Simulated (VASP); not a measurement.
# TiO2 in VASP: single point with PBE

Aim: the single point of TiO2 with PBE.

Everything below comes from runs of VASP 6.6.1. Logs are shortened: lines on timing, memory, paths and dates and some standing lists are left out, and cuts for length are marked.

**1. The cell of the first run**

The cell holds a slab with vacuum, 3 atoms: a = 2.990 Å, b = 2.990 Å, c = 28.683 Å, α = 90.00°, β = 90.00°, γ = 120.00°.

**2. Single point, PBE**

INCAR reads:

```
ALGO = Normal ; DIPOL = 0.5 0.5 0.314
EDIFF = 1E-6 ; ENCUT = 910
GGA = PE ; GGA_COMPAT = F
IDIPOL = 3 ; ISIF = 2
ISMEAR = 0 ; LASPH = T
LCHARG = T ; LDIPOL = T
LELF = T ; LREAL = F
LVACPOTAV = T ; LVHAR = T
LWAVE = F ; NBANDS = 19
NELM = 120 ; NELMDL = -8
PREC = Accurate ; SIGMA = 0.02
```

KPOINTS reads:

```
k-points
0
Gamma
  12 12 1
```

POSCAR reads:

```
TiO2
1.0
    2.9895007801      0.0000000000      0.0000000000
   -1.4947503900      2.5889836202      0.0000000000
    0.0000000000      0.0000000000     28.6826944000
Ti O
1 2
Direct
    0.3333333333      0.6666666667      0.3137780529
    0.6666666667      0.3333333333      0.3474120805
    0.0000000000      0.0000000000      0.2801440253
```

Potentials or basis: VASP PAW PBE potentials, release 64 (Ti_sv, O_h).

Run with:

```sh
$ cat potpaw_PBE.64/Ti_sv/POTCAR potpaw_PBE.64/O_h/POTCAR > POTCAR
$ mpirun -np 1 vasp_std > vasp.out
```

OUTCAR:

```text
EDIFF = 1E-6
   ENCUT = 910
   GGA = PE
   ISIF = 2
   ISMEAR = 0
   LASPH = T
   LREAL = F
   NELM = 120
   NELMDL = -8
   PREC = Accurate

 ion  position               nearest neighbor table
   1  0.333  0.667  0.314-   3 1.98   2 1.98   2 1.98   3 1.98   3 1.98   2 1.98
   2  0.667  0.333  0.347-   1 1.98   1 1.98   1 1.98
   3  0.000  0.000  0.280-   1 1.98   1 1.98   1 1.98

  LATTYP: Found a hexagonal cell.
 ALAT       =     2.9895007801
 C/A-ratio  =     9.5944763055

  Lattice vectors:

 A1 = (   2.9895007801,   0.0000000000,   0.0000000000)
 A2 = (  -1.4947503900,   2.5889836202,   0.0000000000)
 A3 = (   0.0000000000,   0.0000000000,  28.6826944000)

Analysis of symmetry for initial positions (statically):
=====================================================================
 Subroutine PRICEL returns:
 Original cell was already a primitive cell.

 Routine SETGRP: Setting up the symmetry group for a
 hexagonal supercell.

 Subroutine GETGRP returns: Found 12 space group operations
 (whereof  6 operations were pure point group operations)
 out of a pool of 24 trial point group operations.

The static configuration has the point symmetry C_3v.
 The point group associated with its full space group is D_3d.

Analysis of symmetry for dynamics (positions and initial velocities):
=====================================================================
 Subroutine PRICEL returns:
 Original cell was already a primitive cell.

 Routine SETGRP: Setting up the symmetry group for a
 hexagonal supercell.

 Subroutine GETGRP returns: Found 12 space group operations
 (whereof  6 operations were pure point group operations)
 out of a pool of 24 trial point group operations.

The dynamic configuration has the point symmetry C_3v.
 The point group associated with its full space group is D_3d.

 Subroutine INISYM returns: Found 12 space group operations
 (whereof  6 operations are pure point group operations),
 and found     1 'primitive' translations

----------------------------------------------------------------------------------------

                                     Primitive cell

  volume of cell :     221.9974

  direct lattice vectors                    reciprocal lattice vectors
     2.989500780  0.000000000  0.000000000     0.334504010  0.193125980  0.000000000
    -1.494750390  2.588983620  0.000000000     0.000000000  0.386251961  0.000000000
     0.000000000  0.000000000 28.682694400     0.000000000  0.000000000  0.034864228
[... 84 lines left out ...]
   IBRION =     -1    ionic relax: 0-MD 1-quasi-New 2-CG
   NFREE  =      0    steps in history (QN), initial steepest desc. (CG)
   ISIF   =      2    stress and relaxation
   ISYM   =      2    0-nonsym 1-usesym 2-fastsym
   POTIM  = 0.5000    time-step for ionic-motion
   TEBEG  =    0.0;   TEEND  =   0.0 temperature during run
   PSTRESS=    0.0 pullay stress
   NELECT =      24.0000    total number of electrons
   NUPDOWN=      -1.0000    fix difference up-down
   EMIN   =  10.00;   EMAX   =-10.00  energy-range for DOS
   EFERMI =   0.00;   METHOD = LEGACY
   ISMEAR =     0;   SIGMA  =   0.02  broadening in eV -4-tet -1-fermi 0-gaus
   EFERMI_NEDOS =   21; number of points for ismear=-14 and -15
   IALGO  =     38    algorithm
   IMIX   =      4    mixing-type and parameters
     AMIX     =   0.40;   BMIX     =  1.00
     AMIX_MAG =   1.60;   BMIX_MAG =  1.00
  volume/ion in A,a.u.               =      74.00       499.37
  Fermi-wavevector in a.u.,A,eV,Ry     =   0.779883  1.473765  8.275294  0.608217
  Thomas-Fermi vector in A             =   1.883079
   LORBIT       =      0    0 simple, 1 ext, 2 COOP (PROOUT), +10 PAW based schemes
   GGA     = PE    functional components
   LHFCALC =     F    Hartree Fock is set to
   AEXX    =    0.0000 exact exchange contribution
   IVDW    =     0    specifies the selected vdW correction
   LEPSILON=     F    determine dielectric tensor
   LRPA    =     F    only Hartree local field effects (RPA)
 non-spin polarized calculation
 Gauss-broadening in eV      SIGMA  =   0.02
  energy-cutoff  :      910.00
  volume of cell :      222.00
 maximum number of plane-waves:     13935
 NGX is ok and might be reduce to    30
   NGX = 15   NGY = 15   NGZ =141

 dipolmoment           0.000000      0.000000     -0.000002 electrons x Angstroem

 number of electron      23.9999998 magnetization

 dipolmoment           0.000000      0.000000      0.000004 electrons x Angstroem

 Free energy of the ion-electron system (eV)
  ---------------------------------------------------
  ext. energy  EPLUGINS =         0.00000000
  ---------------------------------------------------
  free energy    TOTEN  =       -26.52733739 eV

  energy without entropy =      -26.52733739  energy(sigma->0) =      -26.52733739

 E-fermi :  -6.3647     XC(G=0):  -2.0032

 val. band max:       -6.4825296749   @ k =   0.1667   0.1667   0.0000
 cond. band min:      -3.7738988327   @ k =   0.0000   0.0000   0.0000
 fundamental gap:      2.7086308422
 Fermi energy:        -6.3647148302

 k-point     1 :       0.0000    0.0000    0.0000
  band No.  band energies     occupation
      1     -62.8264      2.00000
      2     -39.0906      2.00000
      3     -38.8067      2.00000
      4     -38.8067      2.00000
      5     -23.8727      2.00000
      6     -22.1102      2.00000
[... 395 lines left out ...]
      6     -22.5663      2.00000
[... 11 lines left out ...]
     18       7.2147      0.00000
     19       7.6113      0.00000

------------------------ aborting loop because EDIFF is reached ----------------------------------------

  FORCE on cell =-STRESS in cart. coord.  units (eV):
  Direction    XX          YY          ZZ          XY          YZ          ZX
  --------------------------------------------------------------------------------------
  -------------------------------------------------------------------------------------
  Total        0.0664586      0.0664586      0.0133447      0.0000000     -0.0000000      0.0000000
  in kB        0.4796383      0.4796383      0.0963100      0.0000000     -0.0000000      0.0000000
  external PRESSURE =       0.3518622 kB  Pullay stress =       0.0000000 kB

 VOLUME and BASIS-vectors are now :
 -----------------------------------------------------------------------------
  energy-cutoff  :      910.00
  volume of cell :      222.00
      direct lattice vectors                 reciprocal lattice vectors
     2.989500780  0.000000000  0.000000000     0.334504010  0.193125980  0.000000000
    -1.494750390  2.588983620  0.000000000     0.000000000  0.386251961  0.000000000
     0.000000000  0.000000000 28.682694400     0.000000000  0.000000000  0.034864228

 POSITION                                       TOTAL-FORCE (eV/Angst)
 -----------------------------------------------------------------------------------
     -0.00000      1.72599      9.00000        -0.000000      0.000000      0.000000
      1.49475      0.86299      9.96471        -0.000000      0.000000      0.065076
      0.00000      0.00000      8.03529         0.000000     -0.000000     -0.065076
 -----------------------------------------------------------------------------------
    total drift:                               -0.000000     -0.000000      0.000112

  FREE ENERGIE OF THE ION-ELECTRON SYSTEM (eV)
  ---------------------------------------------------
  free  energy   TOTEN  =       -26.5273373888 eV

  energy  without entropy=      -26.5273373888  energy(sigma->0) =      -26.52733739

 vacuum level on the upper side and lower side of the slab         1.823         1.823
```

Wall time 8.7 min (1 thread of Intel Xeon Platinum 8259CL at 2.50GHz (Skylake/Cascade Lake), shared host); peak memory 0.65 GiB.

Results:

* Free energy: -26.5273 eV
* Largest force: 0.065 eV/Å
* Band gap on the k mesh: 2.71 eV (least direct gap 2.87 eV)

Forces on the atoms (eV/Å):
```
Ti   0.000  0.000  0.000
O    0.000  0.000  0.065
O    0.000  0.000 -0.065
```

Levels at points of the mesh, in eV from the valence-band top:
```tsv
k point	band 9	band 10	band 11	band 12	band 13	band 14	band 15	band 16
(0.00, 0.00, 0.00)	-3.60	-0.63	-0.17	-0.17	2.71	2.71	4.41	6.89
(0.50, 0.00, 0.00)	-2.53	-1.66	-1.19	-0.63	2.95	3.74	3.81	6.32
```

Caveat: the cutoff is under 1.25 times the usual one of these potentials, so pressure, stress and relaxed cells hold a basis-set (Pulay) error.
